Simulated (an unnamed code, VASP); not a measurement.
Hg in VASP and in the unnamed code

```xyz
1
Lattice="-1.7772 1.7772 1.7772 1.7772 -1.7772 1.7772 1.7772 1.7772 -1.7772" Properties=species:S:1:pos:R:3 pbc="T T T"
Hg    0.0000    0.0000    0.0000
```

Alike in both runs: functional LDA; k mesh 12 × 12 × 12; occupations fermi-dirac, width 0.1 eV; no spin polarisation.

The unnamed code relaxed the structure, and its values are those at the end. VASP's run is a single point on that final structure, the one shown.

|  | VASP | unnamed code |
| --- | --- | --- |
| version | VASP 6.6.1 | unnamed code |
| potentials or method | VASP PAW LDA potentials, release 64 (Hg) | plane waves (420 eV) with PAW, scalar-relativistic |
| plane-wave cutoff (eV) | 520 | 420 |
| valence electrons in the cell | 12 | 20 |

|  | VASP | unnamed code | unnamed code less VASP |
| --- | --- | --- | --- |
| pressure (GPa) | 0.6 | 0.0 | -0.62 |

The unnamed code warns that its potentials were made for another functional, while VASP's fit it. LDA's correlation is that of Perdew and Zunger in VASP and of Perdew and Wang (1992) in the unnamed code. VASP's potentials hold 12 valence electrons a cell and the unnamed code's 20, so a difference there can come from the potentials and not from the codes.

Spin-orbit coupling is off throughout.

Cost of the runs:

- unnamed code: 3.2 s of wall time on 2 threads of an Arm Neoverse V2.

Each time is that of a single run on a shared host, so it is rough. The unnamed code's time covers its whole relaxation, of 4 steps. The unnamed code was a development build.
